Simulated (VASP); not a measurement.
Wanted: the native input for a VASP 6.6.1 run.

```yaml
Task: relaxation of cell and atoms
Functional: PBE
Potentials_or_basis: VASP PAW PBE potentials, release 64 (Hf_pv, Si, W_sv)
Cutoff: 500 eV
k_mesh: 4 × 4 × 3
Occupations: gaussian, width 0.2 eV
Spin: no spin polarisation
Dipole_correction: no
Further_INCAR_settings: ALGO = Normal; EDIFF = 1e-07; IBRION = 2; EDIFFG = -0.08; NSW = 36; ISIF = 3
```

The structure of HfSi3W lies in POSCAR:

```
HfSi3W
1.0
    4.4375813100      0.0000000000      0.0000000000
   -2.2187906500      3.8430581400      0.0000000000
    0.0000000000      0.0000000000      5.8020710200
Hf Si W
1 3 1
Direct
    0.0000000000      0.0000000000      0.5000000000
    0.5000000000      0.0000000000      0.5000000000
    0.0000000000      0.5000000000      0.5000000000
    0.5000000000      0.5000000000      0.5000000000
    0.0000000000      0.0000000000      0.0000000000
```

The cell was generated, and may not be a known phase.

One way to write it, as run:

INCAR

```
SYSTEM = HfSi3W
ALGO = Normal
EDIFF = 1E-7
EDIFFG = -0.08
ENCUT = 500
GGA = PE
GGA_COMPAT = .FALSE.
IBRION = 2
ISIF = 3
ISMEAR = 0
LASPH = .TRUE.
LCHARG = .FALSE.
LREAL = .FALSE.
LWAVE = .FALSE.
NELM = 120
NELMIN = 4
NSW = 36
PREC = Accurate
SIGMA = 0.2
```

KPOINTS

```
k-points
0
G
  4 4 3
  0 0 0
```

Potentials or basis: VASP PAW PBE potentials, release 64 (Hf_pv, Si, W_sv).

Run with:

```bash
$ cat potpaw_PBE.64/Hf_pv/POTCAR potpaw_PBE.64/Si/POTCAR potpaw_PBE.64/W_sv/POTCAR > POTCAR
$ mpirun -np 1 vasp_std > vasp.out
```

Results of the run:

The relaxed volume is 23.29 Å³/atom, the relaxed cell is a = 5.164 Å, b = 5.164 Å, c = 5.042 Å, α = 90.00°, β = 90.00°, γ = 120.00° and the space group after relaxing (to 0.1 Å) is P6/mmm (No. 191). The energy gained by relaxing is 1425.8 meV/atom and the ionic steps are 10. The pressure after relaxing is 0.0 GPa. The band gap on the k mesh is zero (bands 18 and 19 overlap by 0.83 eV).

Caveat: the k points lie up to 0.42 Å⁻¹ apart in the final cell, too coarse for converged energies and pressures of a metal; the volume moved by over 15 % at a fixed basis, so the end points are rough; spin-orbit coupling is left out, which moves the levels of the heavy elements.

Run time: 2.3 min on 1 thread of Intel(R) Xeon(R) Processor (Emerald Rapids) (shared host), peak memory 0.21 GiB.
